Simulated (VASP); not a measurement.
# HfS2 in VASP: a series of runs

The runs below take HfS2 through single point, with PBE+D3(BJ).

Everything below comes from runs of VASP 6.6.1. Logs are shortened: lines on timing, memory, paths and dates and some standing lists are left out, and cuts for length are marked.

## (1) The cell of the first run

The cell holds a slab with vacuum, 3 atoms: a = 3.546 Å, b = 3.546 Å, c = 31.825 Å, α = 90.00°, β = 90.00°, γ = 120.00°.

## (2) Single point, PBE+D3(BJ)

Contents of INCAR:

```
PREC = Accurate
ENCUT = 400
EDIFF = 1E-6
ISMEAR = 0
SIGMA = 0.02
LREAL = F
LASPH = T
NELM = 120
ALGO = Normal
ISIF = 2
LWAVE = F
LCHARG = T
LDIPOL = T
IDIPOL = 3
DIPOL = 0.5 0.5 0.500
GGA = PE
IVDW = 12
LELF = T
LVHAR = T
LVACPOTAV = T
NBANDS = 18
GGA_COMPAT = F
NELMDL = -8
```

Contents of KPOINTS:

```
regular mesh
0
Gamma
  9 9 1
```

Contents of POSCAR:

```
HfS2
1.0
    3.5460000000      0.0000000000      0.0000000000
   -1.7730000000      3.0709260818      0.0000000000
    0.0000000000      0.0000000000     31.8247012176
S Hf
2 1
Direct
    0.6666666667      0.3333333333      0.4554591262
    0.3333333333      0.6666666667      0.5445408738
    0.0000000000      0.0000000000      0.5000000000
```

Potentials or basis: VASP PAW PBE potentials, release 64 (S, Hf_pv).

On the command line:

```
cat potpaw_PBE.64/S/POTCAR potpaw_PBE.64/Hf_pv/POTCAR > POTCAR
mpirun -np 1 vasp_std > vasp.out
```

OUTCAR:

```text
PREC = Accurate
   ENCUT = 400
   EDIFF = 1E-6
   ISMEAR = 0
   LREAL = F
   LASPH = T
   NELM = 120
   ISIF = 2
   GGA = PE
   IVDW = 12
   NELMDL = -8
 IVDW          = 12

 ion  position               nearest neighbor table
   1  0.667  0.333  0.455-   3 2.49   3 2.49   3 2.49
   2  0.333  0.667  0.545-   3 2.49   3 2.49   3 2.49
   3  0.000  0.000  0.500-   1 2.49   2 2.49   2 2.49   1 2.49   1 2.49   2 2.49

  LATTYP: Found a hexagonal cell.
 ALAT       =     3.5460000000
 C/A-ratio  =     8.9748170382

  Lattice vectors:

 A1 = (   3.5460000000,   0.0000000000,   0.0000000000)
 A2 = (  -1.7730000000,   3.0709260818,   0.0000000000)
 A3 = (   0.0000000000,   0.0000000000,  31.8247012176)

Analysis of symmetry for initial positions (statically):
=====================================================================
 Subroutine PRICEL returns:
 Original cell was already a primitive cell.

 Routine SETGRP: Setting up the symmetry group for a
 hexagonal supercell.

 Subroutine GETGRP returns: Found 12 space group operations
 (whereof 12 operations were pure point group operations)
 out of a pool of 24 trial point group operations.

The static configuration has the point symmetry D_3d.

Analysis of symmetry for dynamics (positions and initial velocities):
=====================================================================
 Subroutine PRICEL returns:
 Original cell was already a primitive cell.

 Routine SETGRP: Setting up the symmetry group for a
 hexagonal supercell.

 Subroutine GETGRP returns: Found 12 space group operations
 (whereof 12 operations were pure point group operations)
 out of a pool of 24 trial point group operations.

The dynamic configuration has the point symmetry D_3d.

 Subroutine INISYM returns: Found 12 space group operations
 (whereof 12 operations are pure point group operations),
 and found     1 'primitive' translations

----------------------------------------------------------------------------------------

                                     Primitive cell

  volume of cell :     346.5552

  direct lattice vectors                    reciprocal lattice vectors
     3.546000000  0.000000000  0.000000000     0.282007896  0.162817335  0.000000000
    -1.773000000  3.070926082  0.000000000     0.000000000  0.325634670  0.000000000
     0.000000000  0.000000000 31.824701218     0.000000000  0.000000000  0.031422133

[... 75 lines left out ...]
   NSW    =      0    number of steps for IOM
   IBRION =     -1    ionic relax: 0-MD 1-quasi-New 2-CG
   NFREE  =      0    steps in history (QN), initial steepest desc. (CG)
   ISIF   =      2    stress and relaxation
   ISYM   =      2    0-nonsym 1-usesym 2-fastsym
   POTIM  = 0.5000    time-step for ionic-motion
   TEBEG  =    0.0;   TEEND  =   0.0 temperature during run
   PSTRESS=    0.0 pullay stress
   NELECT =      22.0000    total number of electrons
   NUPDOWN=      -1.0000    fix difference up-down
   EMIN   =  10.00;   EMAX   =-10.00  energy-range for DOS
   EFERMI =   0.00;   METHOD = LEGACY
   ISMEAR =     0;   SIGMA  =   0.02  broadening in eV -4-tet -1-fermi 0-gaus
   EFERMI_NEDOS =   21; number of points for ismear=-14 and -15
   IALGO  =     38    algorithm
   IMIX   =      4    mixing-type and parameters
     AMIX     =   0.40;   BMIX     =  1.00
     AMIX_MAG =   1.60;   BMIX_MAG =  1.00
  volume/ion in A,a.u.               =     115.52       779.56
  Fermi-wavevector in a.u.,A,eV,Ry     =   0.653068  1.234119  5.802851  0.426498
  Thomas-Fermi vector in A             =   1.723189
   LORBIT       =      0    0 simple, 1 ext, 2 COOP (PROOUT), +10 PAW based schemes
   GGA     = PE    functional components
   LHFCALC =     F    Hartree Fock is set to
   AEXX    =    0.0000 exact exchange contribution
   IVDW    =    12    specifies the selected vdW correction
   LEPSILON=     F    determine dielectric tensor
   LRPA    =     F    only Hartree local field effects (RPA)
 non-spin polarized calculation
 Gauss-broadening in eV      SIGMA  =   0.02
  energy-cutoff  :      400.00
  volume of cell :      346.56
 maximum number of plane-waves:      6324
 NGX is ok and might be reduce to    24

 dipolmoment           0.000000      0.000000      0.000000 electrons x Angstroem

 number of electron      21.9999997 magnetization

 dipolmoment           0.000000      0.000000     -0.000000 electrons x Angstroem

 Free energy of the ion-electron system (eV)
  ---------------------------------------------------
  ext. energy  EPLUGINS =         0.00000000
  ---------------------------------------------------
  free energy    TOTEN  =       -22.80211379 eV

  energy without entropy =      -22.80211379  energy(sigma->0) =      -22.80211379

 E-fermi :  -4.2938     XC(G=0):  -2.1374

 val. band max:       -4.4059322320   @ k =   0.0000   0.0000   0.0000
 cond. band min:      -3.2105198057   @ k =   0.4444   0.0000   0.0000
 fundamental gap:      1.1954124264
 Fermi energy:        -4.2937779769

 k-point     1 :       0.0000    0.0000    0.0000
  band No.  band energies     occupation
      1     -34.8915      2.00000
      2     -34.7498      2.00000
      3     -34.7498      2.00000
      4     -17.6151      2.00000
      5     -16.0186      2.00000
      6      -8.7996      2.00000
[... 229 lines left out ...]
      5     -15.9597      2.00000
      6      -8.3714      2.00000
[... 10 lines left out ...]
     17       3.8886      0.00000
     18       4.7624      0.00000

------------------------ aborting loop because EDIFF is reached ----------------------------------------

 Edisp (eV)   -0.72206

 E8    (eV) :    -0.3317

  FORCE on cell =-STRESS in cart. coord.  units (eV):
  Direction    XX          YY          ZZ          XY          YZ          ZX
  --------------------------------------------------------------------------------------
  -------------------------------------------------------------------------------------
  Total       2.74872     2.74872     2.44577     0.00000     0.00000    -0.00000
  in kB      12.70775    12.70775    11.30718     0.00000     0.00000    -0.00000
  external pressure =       12.24 kB  Pullay stress =        0.00 kB

 VOLUME and BASIS-vectors are now :
 -----------------------------------------------------------------------------
  energy-cutoff  :      400.00
  volume of cell :      346.56
      direct lattice vectors                 reciprocal lattice vectors
     3.546000000  0.000000000  0.000000000     0.282007896  0.162817335  0.000000000
    -1.773000000  3.070926082  0.000000000     0.000000000  0.325634670  0.000000000
     0.000000000  0.000000000 31.824701218     0.000000000  0.000000000  0.031422133

 POSITION                                       TOTAL-FORCE (eV/Angst)
 -----------------------------------------------------------------------------------
      1.77300      1.02364     14.49485        -0.000000     -0.000000     -0.873256
     -0.00000      2.04728     17.32985         0.000000      0.000000      0.873256
      0.00000      0.00000     15.91235         0.000000      0.000000      0.000000
 -----------------------------------------------------------------------------------
    total drift:                               -0.000000     -0.000000     -0.000000

  FREE ENERGIE OF THE ION-ELECTRON SYSTEM (eV)
  ---------------------------------------------------
  free  energy   TOTEN  =       -23.5241730006 eV

  energy  without entropy=      -23.5241730006  energy(sigma->0) =      -23.52417300

 vacuum level on the upper side and lower side of the slab         1.812         1.812
```

OSZICAR:

```text
N       E                     dE             d eps       ncg     rms          rms(c)
DAV:   1     0.105838467904E+03    0.10584E+03   -0.82216E+03   536   0.695E+02
DAV:   2    -0.107553980925E+02   -0.11659E+03   -0.11314E+03   582   0.153E+02
DAV:   3    -0.242888620316E+02   -0.13533E+02   -0.13489E+02   612   0.537E+01
[... 17 lines left out ...]
DAV:  21    -0.228020852459E+02   -0.39250E-04   -0.13794E-06   478   0.394E-03    0.568E-03
DAV:  22    -0.228021045582E+02   -0.19312E-04   -0.49823E-07   450   0.218E-03    0.937E-04
DAV:  23    -0.228021088463E+02   -0.42881E-05   -0.83426E-08   526   0.896E-04    0.149E-03
DAV:  24    -0.228021135117E+02   -0.46654E-05   -0.16556E-07   440   0.958E-04    0.996E-04
DAV:  25    -0.228021137906E+02   -0.27886E-06   -0.53176E-09   512   0.280E-04
   1 F= -.23524173E+02 E0= -.23524173E+02  d E =-.613697E-17
```

Run time: 86 s. Hardware: 1 thread of Intel Xeon 8481C, shared host; peak memory 0.33 GiB.

What came out:

| Item | Value |
| --- | --- |
| Free energy | -23.5242 eV |
| Largest force | 0.873 eV/Å |
| Band gap on the k mesh | 1.20 eV (least direct gap 2.05 eV) |
| Dispersion energy per atom | -0.241 eV |

Forces on the atoms (eV/Å):
```
S    0.000  0.000 -0.873
S    0.000  0.000  0.873
Hf   0.000  0.000  0.000
```

Caveat: spin-orbit coupling is left out, which moves the levels of the heavy elements.

## (3) Single point, PBE+D3(BJ)

Contents of INCAR:

```
SYSTEM = HfS2
PREC = Accurate ; ENCUT = 400
EDIFF = 1E-6 ; ISMEAR = 0
SIGMA = 0.02 ; LREAL = .FALSE.
LASPH = .TRUE. ; NELM = 120
ALGO = Normal ; ISIF = 2
LWAVE = .FALSE. ; LCHARG = .FALSE.
LDIPOL = .TRUE. ; IDIPOL = 3
DIPOL = 0.5 0.5 0.500 ; GGA = PE
IVDW = 12 ; NBANDS = 18
GGA_COMPAT = .FALSE. ; NELMDL = -8
```

Contents of KPOINTS:

```
regular mesh
0
G
  9 9 1
  0 0 0
```

Contents of POSCAR:

```
HfS2
1.0
    3.5460000000      0.0000000000      0.0000000000
   -1.7730000000      3.0709260818      0.0000000000
    0.0000000000      0.0000000000     31.8247012176
S Hf
2 1
Direct
    0.6666666667      0.3333333333      0.4578314973
    0.3333333333      0.6666666667      0.5421685027
    0.0000000000      0.0000000000      0.5000000000
```

Potentials or basis: VASP PAW PBE potentials, release 64 (S, Hf_pv).

On the command line:

```
cat potpaw_PBE.64/S/POTCAR potpaw_PBE.64/Hf_pv/POTCAR > POTCAR
mpirun -np 1 vasp_std > vasp.out
```

It took 76 s on 1 thread of Intel Xeon 8481C, shared host; peak memory 0.33 GiB.

The run converged. Its results:

| Item | Value |
| --- | --- |
| Free energy | -23.3115 eV |
| Largest force | 1.956 eV/Å |
| Band gap on the k mesh | 1.43 eV (least direct gap 2.03 eV) |
| Dispersion energy per atom | -0.244 eV |

Forces in eV/Å, atoms in the order of the input:
```
S    0.000  0.000 -1.956
S    0.000  0.000  1.956
Hf   0.000  0.000  0.000
```

Levels at points of the mesh, in eV from the valence-band top:
```tsv
k point	band 9	band 10	band 11	band 12	band 13	band 14
(0.00, 0.00, 0.00)	-0.93	0.00	0.00	2.03	2.03	3.19
```

Caveat: spin-orbit coupling is left out, which moves the levels of the heavy elements.
